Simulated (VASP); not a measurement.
# Cd3Te5 (Pm-3m) in VASP: single point with PBE

Aim: the single point of Cd3Te5 with PBE.

All numbers are computed with VASP 6.6.1; they aren't measurements. Logs are shortened: lines on timing, memory, paths and dates and some standing lists are left out, and cuts for length are marked.

## 1. The cell of the first run

The structure is cubic, space group Pm-3m (No. 221). Conventional cell: a = 6.243 Å, b = 6.243 Å, c = 6.243 Å, α = 90.00°, β = 90.00°, γ = 90.00°. Within 4.1 Å of Cd (site symmetry 4/mmm) lie 6 Te at 3.12 Å. Te (site symmetry 4/mmm) has 4 Cd at 3.12 Å and 2 Te at 3.12 Å within 4.1 Å. Te (site symmetry m-3m) has 6 Cd at 3.12 Å within 4.1 Å. Within 4.1 Å of Te (site symmetry m-3m) lie 6 Te at 3.12 Å.

The cell was generated, and may not be a known phase.

## 2. Single point, PBE

Input file INCAR:

```
ALGO = Normal
EDIFF = 1E-6
ENCUT = 500
GGA = PE
GGA_COMPAT = False
ISIF = 2
ISMEAR = 0
LASPH = True
LCHARG = False
LREAL = False
LWAVE = False
NBANDS = 43
NELM = 120
PREC = Accurate
SIGMA = 0.1
```

Input file KPOINTS:

```
k-points
0
Gamma
  4 4 4
```

Input file POSCAR:

```
Cd3Te5
1.0
    6.2430743866      0.0000000000      0.0000000000
    0.0000000000      6.2430743866      0.0000000000
    0.0000000000      0.0000000000      6.2430743866
Cd Te
3 5
Direct
    0.5000000000      0.0000000000      0.0000000000
    0.0000000000      0.5000000000      0.0000000000
    0.0000000000      0.0000000000      0.5000000000
    0.0000000000      0.5000000000      0.5000000000
    0.5000000000      0.0000000000      0.5000000000
    0.5000000000      0.5000000000      0.0000000000
    0.0000000000      0.0000000000      0.0000000000
    0.5000000000      0.5000000000      0.5000000000
```

Potentials or basis: VASP PAW PBE potentials, release 64 (Cd, Te).

Command:

```
cat potpaw_PBE.64/Cd/POTCAR potpaw_PBE.64/Te/POTCAR > POTCAR
mpirun -np 1 vasp_std > vasp.out
```

OUTCAR:

```text
EDIFF = 1E-6
   ENCUT = 500
   GGA = PE
   ISIF = 2
   ISMEAR = 0
   LASPH = True
   LREAL = False
   NELM = 120
   PREC = Accurate

 ion  position               nearest neighbor table
   1  0.500  0.000  0.000-   5 3.12   6 3.12   7 3.12   5 3.12   6 3.12   7 3.12
   2  0.000  0.500  0.000-   4 3.12   6 3.12   7 3.12   4 3.12   7 3.12   6 3.12
   3  0.000  0.000  0.500-   4 3.12   5 3.12   7 3.12   7 3.12   4 3.12   5 3.12
   4  0.000  0.500  0.500-   2 3.12   3 3.12   8 3.12   2 3.12   3 3.12   8 3.12
   5  0.500  0.000  0.500-   1 3.12   3 3.12   8 3.12   1 3.12   8 3.12   3 3.12
   6  0.500  0.500  0.000-   1 3.12   2 3.12   8 3.12   8 3.12   1 3.12   2 3.12
   7  0.000  0.000  0.000-   1 3.12   2 3.12   3 3.12   3 3.12   2 3.12   1 3.12
   8  0.500  0.500  0.500-   4 3.12   5 3.12   6 3.12   6 3.12   5 3.12   4 3.12

  LATTYP: Found a simple cubic cell.
 ALAT       =     6.2430743866

  Lattice vectors:

 A1 = (   6.2430743866,   0.0000000000,   0.0000000000)
 A2 = (   0.0000000000,   6.2430743866,   0.0000000000)
 A3 = (   0.0000000000,   0.0000000000,   6.2430743866)

Analysis of symmetry for initial positions (statically):
=====================================================================
 Subroutine PRICEL returns:
 Original cell was already a primitive cell.

 Routine SETGRP: Setting up the symmetry group for a
 simple cubic supercell.

 Subroutine GETGRP returns: Found 48 space group operations
 (whereof 48 operations were pure point group operations)
 out of a pool of 48 trial point group operations.

The static configuration has the point symmetry O_h .

Analysis of symmetry for dynamics (positions and initial velocities):
=====================================================================
 Subroutine PRICEL returns:
 Original cell was already a primitive cell.

 Routine SETGRP: Setting up the symmetry group for a
 simple cubic supercell.

 Subroutine GETGRP returns: Found 48 space group operations
 (whereof 48 operations were pure point group operations)
 out of a pool of 48 trial point group operations.

The dynamic configuration has the point symmetry O_h .

 Subroutine INISYM returns: Found 48 space group operations
 (whereof 48 operations are pure point group operations),
 and found     1 'primitive' translations

[... 87 lines left out ...]
   LSORBIT =      F    spin-orbit coupling
   LASPH  =      T    aspherical Exc in radial PAW
   ENCUT  =  500.0 eV  36.75 Ry    6.06 a.u.  11.38 11.38 11.38*2*pi/ulx,y,z
   NELM   =    120;   NELMIN=  2; NELMDL= -5     # of ELM steps
   EDIFF  = 0.1E-05   stopping-criterion for ELM
   LREAL  =      F    real-space projection
[... 7 lines left out ...]
   TEBEG  =    0.0;   TEEND  =   0.0 temperature during run
   PSTRESS=    0.0 pullay stress
   NELECT =      66.0000    total number of electrons
   NUPDOWN=      -1.0000    fix difference up-down
   EMIN   =  10.00;   EMAX   =-10.00  energy-range for DOS
   EFERMI =   0.00;   METHOD = LEGACY
   ISMEAR =     0;   SIGMA  =   0.10  broadening in eV -4-tet -1-fermi 0-gaus
   EFERMI_NEDOS =   21; number of points for ismear=-14 and -15
   IALGO  =     38    algorithm
   IMIX   =      4    mixing-type and parameters
     AMIX     =   0.40;   BMIX     =  1.00
     AMIX_MAG =   1.60;   BMIX_MAG =  1.00
  volume/ion in A,a.u.               =      30.42       205.26
  Fermi-wavevector in a.u.,A,eV,Ry     =   1.059720  2.002580 15.279419  1.123006
  Thomas-Fermi vector in A             =   2.195075
   LORBIT       =      0    0 simple, 1 ext, 2 COOP (PROOUT), +10 PAW based schemes
   GGA     = PE    functional components
   LHFCALC =     F    Hartree Fock is set to
   AEXX    =    0.0000 exact exchange contribution
   IVDW    =     0    specifies the selected vdW correction
   LEPSILON=     F    determine dielectric tensor
   LRPA    =     F    only Hartree local field effects (RPA)
 non-spin polarized calculation
 Gauss-broadening in eV      SIGMA  =   0.10
  energy-cutoff  :      500.00
  volume of cell :      243.33
 maximum number of plane-waves:      6216
 NGX is ok and might be reduce to    48

 number of electron      66.0000019 magnetization

 Free energy of the ion-electron system (eV)
  ---------------------------------------------------
  ext. energy  EPLUGINS =         0.00000000
  ---------------------------------------------------
  free energy    TOTEN  =       -19.95254311 eV

  energy without entropy =      -19.94821658  energy(sigma->0) =      -19.95037984

 E-fermi :   4.7236     XC(G=0):  -9.4512

 val. band max:        4.5362331769   @ k =   0.2500   0.0000   0.0000
 cond. band min:       4.8207610050   @ k =   0.2500   0.2500   0.0000
 fundamental gap:      0.2845278281
 Fermi energy:         4.7236494518

 k-point     1 :       0.0000    0.0000    0.0000
  band No.  band energies     occupation
      1      -8.3882      2.00000
      2      -6.4288      2.00000
      3      -6.4288      2.00000
      4      -6.3281      2.00000
      5      -5.0489      2.00000
      6      -3.8969      2.00000
[... 449 lines left out ...]
     42       8.1123      0.00000
     43       8.2921      0.00000

------------------------ aborting loop because EDIFF is reached ----------------------------------------

  FORCE on cell =-STRESS in cart. coord.  units (eV):
  Direction    XX          YY          ZZ          XY          YZ          ZX
  --------------------------------------------------------------------------------------
  -------------------------------------------------------------------------------------
  Total       -1.4534316     -1.4534316     -1.4534316     -0.0000000     -0.0000000      0.0000000
  in kB       -9.5699495     -9.5699495     -9.5699495     -0.0000000     -0.0000000      0.0000000
  external PRESSURE =      -9.5699495 kB  Pullay stress =       0.0000000 kB

 VOLUME and BASIS-vectors are now :
 -----------------------------------------------------------------------------
  energy-cutoff  :      500.00
  volume of cell :      243.33
      direct lattice vectors                 reciprocal lattice vectors
     6.243074387  0.000000000  0.000000000     0.160177492  0.000000000  0.000000000
     0.000000000  6.243074387  0.000000000     0.000000000  0.160177492  0.000000000
     0.000000000  0.000000000  6.243074387     0.000000000  0.000000000  0.160177492

 POSITION                                       TOTAL-FORCE (eV/Angst)
 -----------------------------------------------------------------------------------
      3.12154      0.00000      0.00000         0.000000      0.000000      0.000000
      0.00000      3.12154      0.00000         0.000000      0.000000      0.000000
      0.00000      0.00000      3.12154         0.000000      0.000000      0.000000
      0.00000      3.12154      3.12154         0.000000      0.000000      0.000000
      3.12154      0.00000      3.12154         0.000000      0.000000      0.000000
      3.12154      3.12154      0.00000         0.000000      0.000000      0.000000
      0.00000      0.00000      0.00000         0.000000      0.000000      0.000000
      3.12154      3.12154      3.12154         0.000000      0.000000      0.000000
 -----------------------------------------------------------------------------------
    total drift:                                0.000000      0.000000      0.000000

  FREE ENERGIE OF THE ION-ELECTRON SYSTEM (eV)
  ---------------------------------------------------
  free  energy   TOTEN  =       -19.9525431083 eV

  energy  without entropy=      -19.9482165783  energy(sigma->0) =      -19.95037984
```

Wall time 2 min (1 thread of Intel Xeon 8481C, shared host); peak memory 0.35 GiB.

Results:

```yaml
Free_energy: -19.9525 eV
Pressure: -1.0 GPa
Band_gap_on_the_k_mesh: zero (bands 33 and 34 overlap by 1.67 eV)
```

Levels at points of the mesh, in eV from the Fermi level:
```
           k point  band 29  band 30  band 31  band 32  band 33  band 34  band 35  band 36  band 37  band 38
(0.00, 0.00, 0.00)    -2.55    -1.77    -1.77    -1.18    -1.18    -1.18    -0.77     2.68     2.68     2.68
(0.50, 0.00, 0.00)    -2.40    -1.85    -1.74    -1.74    -1.74     1.34     1.49     1.55     2.72     2.72
(0.50, 0.50, 0.00)    -2.12    -1.88    -1.47    -0.89    -0.44    -0.44     1.94     2.52     2.52     2.78
(0.50, 0.50, 0.50)    -1.09    -0.77    -0.77    -0.77    -0.62    -0.62    -0.62     2.20     2.44     2.44
```

Caveat: spin-orbit coupling is left out, which moves the levels of the heavy elements.

The gap in the log of VASP goes by the Fermi energy; the results here count the filled bands.